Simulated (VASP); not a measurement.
# ZnS (P6_3mc) in VASP: notebook

Runs on ZnS. Level: PBE. Tasks: single point, relaxation of the atoms.

Program: VASP 6.6.1. These are calculated values, not measurements. Logs are shortened: lines on timing, memory, paths and dates and some standing lists are left out, and cuts for length are marked.

## (1) The cell of the first run

It takes space group P6_3mc (No. 186, hexagonal). The conventional cell has a = 3.844 Å, b = 3.844 Å, c = 6.305 Å, α = 90.00°, β = 90.00°, γ = 120.00°. Zn (site symmetry 3m) has 4 S at 2.36 Å within 3.1 Å. Within 3.1 Å of S (site symmetry 3m) lie 4 Zn at 2.36 Å.

## (2) Single point, PBE

The input, INCAR:

```
SYSTEM = ZnS
  PREC = Accurate
  ENCUT = 520
  EDIFF = 1E-6
  ISMEAR = 0
  SIGMA = 0.01
  LREAL = .FALSE.
  LASPH = .TRUE.
  NELM = 60
  ALGO = Normal
  ISIF = 2
  LWAVE = .FALSE.
  LCHARG = .FALSE.
  GGA = PE
  NBANDS = 26
```

The input, KPOINTS:

```
regular mesh
0
G
  12 12 6
  0 0 0
```

The input, POSCAR:

```
ZnS
1.0
    3.8440669338      0.0000000000      0.0000000000
   -1.9220334669      3.3290596186      0.0000000000
    0.0000000000      0.0000000000      6.3046430411
Zn S
2 2
Direct
    0.3333333333      0.6666666667      0.0002666736
    0.6666666667      0.3333333333      0.5002666736
    0.3333333333      0.6666666667      0.3747333264
    0.6666666667      0.3333333333      0.8747333264
```

Potentials or basis: VASP PAW PBE potentials, release 64 (Zn, S).

Started as:

```sh
cat potpaw_PBE.64/Zn/POTCAR potpaw_PBE.64/S/POTCAR > POTCAR
mpirun -np 1 vasp_std > vasp.out
```

OUTCAR:

```text
SYSTEM = ZnS
   PREC = Accurate
   ENCUT = 520
   EDIFF = 1E-6
   ISMEAR = 0
   LREAL = .FALSE.
   LASPH = .TRUE.
   NELM = 60
   ISIF = 2
   GGA = PE

 ion  position               nearest neighbor table
   1  0.333  0.667  0.000-   4 2.36   4 2.36   4 2.36   3 2.36
   2  0.667  0.333  0.500-   3 2.36   3 2.36   3 2.36   4 2.36
   3  0.333  0.667  0.375-   2 2.36   2 2.36   2 2.36   1 2.36
   4  0.667  0.333  0.875-   1 2.36   1 2.36   1 2.36   2 2.36

  LATTYP: Found a hexagonal cell.
 ALAT       =     3.8440669338
 C/A-ratio  =     1.6400971028

  Lattice vectors:

 A1 = (   3.8440669338,   0.0000000000,   0.0000000000)
 A2 = (  -1.9220334669,   3.3290596186,   0.0000000000)
 A3 = (   0.0000000000,   0.0000000000,   6.3046430411)

Analysis of symmetry for initial positions (statically):
=====================================================================
 Subroutine PRICEL returns:
 Original cell was already a primitive cell.

 Routine SETGRP: Setting up the symmetry group for a
 hexagonal supercell.

 Subroutine GETGRP returns: Found 12 space group operations
 (whereof  6 operations were pure point group operations)
 out of a pool of 24 trial point group operations.

The static configuration has the point symmetry C_3v.
 The point group associated with its full space group is C_6v.

Analysis of symmetry for dynamics (positions and initial velocities):
=====================================================================
 Subroutine PRICEL returns:
 Original cell was already a primitive cell.

 Routine SETGRP: Setting up the symmetry group for a
 hexagonal supercell.

 Subroutine GETGRP returns: Found 12 space group operations
 (whereof  6 operations were pure point group operations)
 out of a pool of 24 trial point group operations.

The dynamic configuration has the point symmetry C_3v.
 The point group associated with its full space group is C_6v.

 Subroutine INISYM returns: Found 12 space group operations
 (whereof  6 operations are pure point group operations),
 and found     1 'primitive' translations

----------------------------------------------------------------------------------------

                                     Primitive cell

  volume of cell :      80.6813

  direct lattice vectors                    reciprocal lattice vectors
     3.844066934  0.000000000  0.000000000     0.260141152  0.150192564  0.000000000
    -1.922033467  3.329059619  0.000000000     0.000000000  0.300385128  0.000000000
     0.000000000  0.000000000  6.304643041     0.000000000  0.000000000  0.158613262

  length of vectors
     3.844066934  3.844066934  6.304643041     0.300385128  0.300385128  0.158613262

  position of ions in fractional coordinates (direct lattice)
     0.333333333  0.666666667  0.000266674
     0.666666667  0.333333333  0.500266674
     0.333333333  0.666666667  0.374733326
     0.666666667  0.333333333  0.874733326

  ion indices of the primitive-cell ions
   primitive index   ion index
                 1           1
                 2           2
                 3           3
                 4           4

----------------------------------------------------------------------------------------

 KPOINTS: regular mesh

Automatic generation of k-mesh.
 Grid dimensions read from file:
 generate k-points for:   12   12    6

 Generating k-lattice:

  Cartesian coordinates                     Fractional coordinates (reciprocal lattice)
     0.021678429  0.012516047  0.000000000     0.083333333  0.000000000  0.000000000
     0.000000000  0.025032094  0.000000000     0.000000000  0.083333333  0.000000000
     0.000000000  0.000000000  0.026435544     0.000000000  0.000000000  0.166666667

  Length of vectors
     0.025032094  0.025032094  0.026435544

  Shift w.r.t. Gamma in fractional coordinates (k-lattice)
     0.000000000  0.000000000  0.000000000

 Subroutine IBZKPT returns following result:
 ===========================================

 Found     76 irreducible k-points:

 Following reciprocal coordinates:
            Coordinates               Weight
  0.000000  0.000000  0.000000      1.000000
  0.083333 -0.000000  0.000000      6.000000
  0.166667  0.000000  0.000000      6.000000
  0.250000  0.000000  0.000000      6.000000
  0.333333  0.000000  0.000000      6.000000
  0.416667 -0.000000  0.000000      6.000000
[... 16 lines left out ...]
  0.250000  0.000000  0.166667     12.000000
  0.333333  0.000000  0.166667     12.000000
 [... further k-points ...]
   k-points           NKPTS =     76   k-points in BZ     NKDIM =     76   number of bands    NBANDS=     26
   number of dos      NEDOS =    301   number of ions     NIONS =      4
   total plane-waves  NPLWV =  43200
   dimension x,y,z NGX =    30 NGY =   30 NGZ =   48
   dimension x,y,z NGXF=    60 NGYF=   60 NGZF=   96
   ions per type =               2   2
   NGX,Y,Z   is equivalent  to a cutoff of  12.97, 12.97, 12.66 a.u.
   NGXF,Y,Z  is equivalent  to a cutoff of  25.95, 25.95, 25.31 a.u.
 SYSTEM =  ZnS
   PREC   = accura    normal or accurate (medium, high low for compatibility)
   ISTART =      0    job   : 0-new  1-cont  2-samecut
   ICHARG =      2    charge: 1-file 2-atom 10-const
   ISPIN  =      1    spin polarized calculation?
   LNONCOLLINEAR =      F non collinear calculations
   LSORBIT =      F    spin-orbit coupling
   LASPH  =      T    aspherical Exc in radial PAW
   ENCUT  =  520.0 eV  38.22 Ry    6.18 a.u.   7.15  7.15 11.72*2*pi/ulx,y,z
   NELM   =     60;   NELMIN=  2; NELMDL= -5     # of ELM steps
   EDIFF  = 0.1E-05   stopping-criterion for ELM
   LREAL  =      F    real-space projection
   EDIFFG = 0.1E-04   stopping-criterion for IOM
   NSW    =      0    number of steps for IOM
   IBRION =     -1    ionic relax: 0-MD 1-quasi-New 2-CG
   NFREE  =      0    steps in history (QN), initial steepest desc. (CG)
   ISIF   =      2    stress and relaxation
   ISYM   =      2    0-nonsym 1-usesym 2-fastsym
   POTIM  = 0.5000    time-step for ionic-motion
   TEBEG  =    0.0;   TEEND  =   0.0 temperature during run
   PSTRESS=    0.0 pullay stress
   NELECT =      36.0000    total number of electrons
   NUPDOWN=      -1.0000    fix difference up-down
   EMIN   =  10.00;   EMAX   =-10.00  energy-range for DOS
   EFERMI =   0.00;   METHOD = LEGACY
   ISMEAR =     0;   SIGMA  =   0.01  broadening in eV -4-tet -1-fermi 0-gaus
   EFERMI_NEDOS =   21; number of points for ismear=-14 and -15
   IALGO  =     38    algorithm
   IMIX   =      4    mixing-type and parameters
     AMIX     =   0.40;   BMIX     =  1.00
     AMIX_MAG =   1.60;   BMIX_MAG =  1.00
  volume/ion in A,a.u.               =      20.17       136.12
  Fermi-wavevector in a.u.,A,eV,Ry     =   1.250983  2.364015 21.292545  1.564958
  Thomas-Fermi vector in A             =   2.384952
   LORBIT       =      0    0 simple, 1 ext, 2 COOP (PROOUT), +10 PAW based schemes
   GGA     = PE    functional components
   LHFCALC =     F    Hartree Fock is set to
   AEXX    =    0.0000 exact exchange contribution
   IVDW    =     0    specifies the selected vdW correction
   LEPSILON=     F    determine dielectric tensor
   LRPA    =     F    only Hartree local field effects (RPA)
 non-spin polarized calculation
 Gauss-broadening in eV      SIGMA  =   0.01
  energy-cutoff  :      520.00
  volume of cell :       80.68
 maximum number of plane-waves:      2208
 NGX is ok and might be reduce to    30

 number of electron      36.0000027 magnetization

 Free energy of the ion-electron system (eV)
  ---------------------------------------------------
  ext. energy  EPLUGINS =         0.00000000
  ---------------------------------------------------
  free energy    TOTEN  =       -13.69379039 eV

  energy without entropy =      -13.69379039  energy(sigma->0) =      -13.69379039

 E-fermi :   2.0186     XC(G=0):  -9.5198

 val. band max:        1.9204977740   @ k =   0.0000   0.0000   0.0000
 cond. band min:       4.0051580030   @ k =   0.0000   0.0000   0.0000
 fundamental gap:      2.0846602290
 Fermi energy:         2.0185875432

 k-point     1 :       0.0000    0.0000    0.0000
  band No.  band energies     occupation
      1     -11.0924      2.00000
      2     -10.2023      2.00000
      3      -4.3382      2.00000
      4      -4.3260      2.00000
      5      -4.3260      2.00000
      6      -4.2477      2.00000
[... 18 lines left out ...]
     25       9.5993      0.00000
     26      11.0512      0.00000

 k-point     2 :       0.0833   -0.0000    0.0000
  band No.  band energies     occupation
      1     -11.0471      2.00000
      2     -10.1768      2.00000
      3      -4.3344      2.00000
      4      -4.3231      2.00000
      5      -4.3169      2.00000
      6      -4.2428      2.00000
[... 18 lines left out ...]
     25       9.8069      0.00000
     26      10.7833      0.00000

 k-point     3 :       0.1667    0.0000    0.0000
  band No.  band energies     occupation
      1     -10.9176      2.00000
      2     -10.1081      2.00000
      3      -4.3357      2.00000
      4      -4.3027      2.00000
      5      -4.2934      2.00000
      6      -4.2234      2.00000
[... 18 lines left out ...]
     25      10.1784      0.00000
     26      10.3816      0.00000

 k-point     4 :       0.2500    0.0000    0.0000
  band No.  band energies     occupation
      1     -10.7235      2.00000
      2     -10.0182      2.00000
      3      -4.3324      2.00000
      4      -4.2765      2.00000
      5      -4.2653      2.00000
      6      -4.1778      2.00000
[... 18 lines left out ...]
     25      10.3801      0.00000
     26      10.7237      0.00000
[... 496 lines left out ...]
      1     -10.8699      2.00000
      2     -10.1701      2.00000
      3      -4.3418      2.00000
      4      -4.2983      2.00000
      5      -4.2885      2.00000
      6      -4.2318      2.00000
[... 18 lines left out ...]
     25      10.2030      0.00000
     26      10.3524      0.00000

 k-point    23 :       0.2500    0.0000    0.1667
  band No.  band energies     occupation
      1     -10.6805      2.00000
      2     -10.0702      2.00000
      3      -4.3385      2.00000
      4      -4.2777      2.00000
      5      -4.2585      2.00000
      6      -4.1846      2.00000
[... 18 lines left out ...]
     25      10.4654      0.00000
     26      11.0150      0.00000

 k-point    24 :       0.3333    0.0000    0.1667
  band No.  band energies     occupation
      1     -10.4640      2.00000
      2      -9.9791      2.00000
      3      -4.3268      2.00000
      4      -4.2493      2.00000
      5      -4.2338      2.00000
      6      -4.1076      2.00000
[... 18 lines left out ...]
     25      10.6256      0.00000
     26      11.6425      0.00000

 [... further k-points ...]

------------------------ aborting loop because EDIFF is reached ----------------------------------------

  FORCE on cell =-STRESS in cart. coord.  units (eV):
  Direction    XX          YY          ZZ          XY          YZ          ZX
  --------------------------------------------------------------------------------------
  -------------------------------------------------------------------------------------
  Total        0.0966068      0.0966068      0.1002952      0.0000000      0.0000000      0.0000000
  in kB        1.9184265      1.9184265      1.9916714      0.0000000      0.0000000      0.0000000
  external PRESSURE =       1.9428415 kB  Pullay stress =       0.0000000 kB

 VOLUME and BASIS-vectors are now :
 -----------------------------------------------------------------------------
  energy-cutoff  :      520.00
  volume of cell :       80.68
      direct lattice vectors                 reciprocal lattice vectors
     3.844066934  0.000000000  0.000000000     0.260141152  0.150192564  0.000000000
    -1.922033467  3.329059619  0.000000000     0.000000000  0.300385128  0.000000000
     0.000000000  0.000000000  6.304643041     0.000000000  0.000000000  0.158613262

 POSITION                                       TOTAL-FORCE (eV/Angst)
 -----------------------------------------------------------------------------------
     -0.00000      2.21937      0.00168        -0.000000      0.000000     -0.000470
      1.92203      1.10969      3.15400         0.000000     -0.000000     -0.000470
     -0.00000      2.21937      2.36256        -0.000000     -0.000000      0.000470
      1.92203      1.10969      5.51488         0.000000      0.000000      0.000470
 -----------------------------------------------------------------------------------
    total drift:                               -0.000000      0.000000      0.000013

  FREE ENERGIE OF THE ION-ELECTRON SYSTEM (eV)
  ---------------------------------------------------
  free  energy   TOTEN  =       -13.6937903884 eV

  energy  without entropy=      -13.6937903884  energy(sigma->0) =      -13.69379039
```

It took 2 min on 1 thread of Intel Xeon Platinum 8259CL at 2.50GHz (Skylake/Cascade Lake), shared host; peak memory 0.28 GiB.

What came out:

| Quantity | Value |
| --- | --- |
| Free energy | -13.6938 eV |
| Pressure | 0.2 GPa |
| Band gap on the k mesh | 2.08 eV |

Levels at points of the mesh, in eV from the valence-band top:
| k point | band 16 | band 17 | band 18 | band 19 | band 20 | band 21 |
| --- | --- | --- | --- | --- | --- | --- |
| (0.00, 0.00, 0.00) | -0.08 | 0.00 | 0.00 | 2.08 | 3.06 | 6.33 |
| (0.50, 0.00, 0.00) | -2.14 | -1.61 | -0.85 | 3.69 | 4.18 | 5.14 |
| (0.00, 0.00, 0.50) | -0.45 | -0.45 | -0.45 | 3.48 | 3.48 | 6.76 |
| (0.50, 0.00, 0.50) | -1.57 | -1.54 | -1.54 | 3.54 | 3.54 | 5.24 |

A k mesh can miss the band edges.

## (3) Relaxation of the atoms, PBE (equal strain along all axes, cell held: +2.0 %)

The input, INCAR:

```
SYSTEM = ZnS
ALGO = Normal
EDIFF = 1E-7
EDIFFG = -0.008
ENCUT = 520
GGA = PE
IBRION = 2
ISIF = 2
ISMEAR = 0
LASPH = .TRUE.
LCHARG = .FALSE.
LREAL = .FALSE.
LWAVE = .FALSE.
NELM = 80
NSW = 60
PREC = Accurate
SIGMA = 0.02
```

The input, KPOINTS:

```
k-points
0
G
  12 12 4
  0 0 0
```

The input, POSCAR:

```
ZnS
1.0
    3.9209482690      0.0000000000      0.0000000000
   -1.9604741345      3.3956408079      0.0000000000
    0.0000000000      0.0000000000      6.4307359143
Zn S
2 2
Direct
    0.3333333333      0.6666666667      0.0002666736
    0.6666666667      0.3333333333      0.5002666736
    0.3333333333      0.6666666667      0.3747333264
    0.6666666667      0.3333333333      0.8747333264
```

Potentials or basis: VASP PAW PBE potentials, release 64 (Zn, S).

Started as:

```sh
cat potpaw_PBE.64/Zn/POTCAR potpaw_PBE.64/S/POTCAR > POTCAR
mpirun -np 1 vasp_std > vasp.out
```

It took 2.9 min on 1 thread of Intel Xeon Platinum 8259CL at 2.50GHz (Skylake/Cascade Lake), shared host; peak memory 0.25 GiB.

It converged, with:

```
Free energy                  : -13.6413 eV
Energy gained by relaxing    : 0.0 meV/atom
Ionic steps                  : 2
Pressure after relaxing      : -3.5 GPa
Largest force after relaxing : 0.007 eV/Å
Band gap on the k mesh       : 1.82 eV
```

Forces on the atoms (eV/Å):
```
Zn   0.000  0.000 -0.007
Zn   0.000  0.000 -0.007
S    0.000  0.000  0.007
S    0.000  0.000  0.007
```

Stress tensor (GPa, compression positive):
```
-3.43  0.00  0.00
 0.00 -3.43  0.00
 0.00  0.00 -3.51
```

Final structure:
```
Zn S
1.0
     3.92095    0.00000    0.00000
    -1.96047    3.39564    0.00000
     0.00000    0.00000    6.43074
Zn S
2 2
Direct
  0.33333 0.66667 0.00018
  0.66667 0.33333 0.50018
  0.33333 0.66667 0.37482
  0.66667 0.33333 0.87482
```

Levels at points of the mesh, in eV from the valence-band top:
| k point | band 14 | band 15 | band 16 | band 17 | band 18 | band 19 | band 20 | band 21 | band 22 |
| --- | --- | --- | --- | --- | --- | --- | --- | --- | --- |
| (0.00, 0.00, 0.00) | -0.77 | -0.77 | -0.07 | 0.00 | 0.00 | 1.82 | 2.94 | 6.36 | 6.36 |
| (0.50, 0.00, 0.00) | -3.79 | -2.88 | -1.94 | -1.45 | -0.77 | 3.71 | 4.01 | 5.18 | 6.95 |
| (0.00, 0.00, 0.50) | -2.68 | -0.40 | -0.40 | -0.40 | -0.40 | 3.29 | 3.29 | 6.62 | 6.62 |
| (0.50, 0.00, 0.50) | -4.47 | -1.43 | -1.43 | -1.40 | -1.40 | 3.50 | 3.50 | 5.26 | 5.26 |

Caveat: the cell differs from its parent crystal (equal strain along all axes, cell held: +2.0 %). A k mesh can miss the band edges.
